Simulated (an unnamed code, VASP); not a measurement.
Hf2Si in VASP and in the unnamed code

INCAR

```
PREC     = Accurate       # precision mode
ENCUT    = 520            # plane-wave cutoff, eV
EDIFF    = 1E-6           # SCF threshold, eV
ISMEAR   = -1             # smearing method
SIGMA    = 0.1            # smearing width, eV
LREAL    = False          # projectors in reciprocal space
LASPH    = True           # aspherical terms in the spheres
NELM     = 80             # most SCF steps
ALGO     = Fast           # electronic algorithm
ISIF     = 2              # what is computed and relaxed
LWAVE    = False          # write WAVECAR
LCHARG   = False          # write CHGCAR
GGA      = PS             # functional
NBANDS   = 33             # bands
```

File KPOINTS:

```
regular mesh
0
Gamma
  10 10 10
```

Contents of POSCAR:

```
Hf2Si
1.0
   -3.2753522240      3.2753522240      2.5828233930
    3.2753522240     -3.2753522240      2.5828233930
    3.2753522240      3.2753522240     -2.5828233930
Hf Si
4 2
Direct
    0.8435136200      0.6564863800      0.5000000000
    0.3435136200      0.8435136200      0.1870272400
    0.1564863800      0.3435136200      0.5000000000
    0.6564863800      0.1564863800      0.8129727600
    0.7500000000      0.7500000000      0.0000000000
    0.2500000000      0.2500000000      0.0000000000
```

Input for the unnamed code:

```yaml
crystal:
  lattice:
    - [-3.275352224, 3.275352224, 2.582823393]
    - [3.275352224, -3.275352224, 2.582823393]
    - [3.275352224, 3.275352224, -2.582823393]
  atoms:
    - { symbol: Hf, position: [0.84351362, 0.65648638, 0.5] }
    - { symbol: Hf, position: [0.34351362, 0.84351362, 0.18702724] }
    - { symbol: Hf, position: [0.15648638, 0.34351362, 0.5] }
    - { symbol: Hf, position: [0.65648638, 0.15648638, 0.81297276] }
    - { symbol: Si, position: [0.75, 0.75, 0.0] }
    - { symbol: Si, position: [0.25, 0.25, 0.0] }
basis:
  ecutwfc: 420
kpoints:
  mp_grid: { grid: [10, 10, 10] }
hamiltonian:
  xc: pbesol
scf:
  occupations: { method: fermi_dirac, width: 0.1 }
output:
  forces: true
  stress: true
  eigenvalues: true
```

Alike in both runs: task single point; functional PBEsol; k mesh 10 × 10 × 10; occupations fermi-dirac, width 0.1 eV; no spin polarisation.

```csv
,VASP,unnamed code
version,VASP 6.6.1,unnamed code
potentials or method,"VASP PAW PBE potentials, release 64 (Hf_pv, Si)","scalar-relativistic, plane waves, PAW"
plane-wave cutoff (eV),520,420
valence electrons in the cell,48,112
```

The unnamed code gave:

| Property | Result |
| --- | --- |
| gap on the k mesh at the Fermi level (eV) | none |
| pressure (GPa) | -2.4 |
| traceless stress, the component that is largest in VASP (GPa) | 0.28 |
| rms of the force components (eV/Å) | 0.033 |

**Question.** What did VASP give for the same quantities?

**Answer.** gap on the k mesh at the Fermi level (eV): none; pressure (GPa): -2.5; traceless stress, the component that is largest in VASP (GPa): 0.26; rms of the force components (eV/Å): 0.029.

VASP's potentials were made for PBE, not for PBEsol. Atom by atom the forces differ by 0.004 eV/Å (rms over components). A gap of «none» marks a metal or a gap that the smearing closes. VASP's potentials hold 48 valence electrons a cell and the unnamed code's 112, so a difference there can come from the potentials and not from the codes.

Neither program's run includes spin-orbit coupling.

Time and hardware:

|  | VASP | unnamed code |
| --- | --- | --- |
| wall time | not given | 49 s |
| run on | 1 core | 1 thread |
| processor | Intel Xeon 8259CL | Intel Xeon at 2.7 GHz |
| launch command | `mpirun -np 1 vasp_std > vasp.out` | `dft run input.yaml --threads 1 --pin off --max-ram 2560MiB --backend cpu --events-out ev --progress --plain --runs-dir out` |

Each run was timed once on a host shared with other jobs, which can slow it. A time includes anything else that the run computed. The unnamed code was a development build. These times show the scale of the cost.
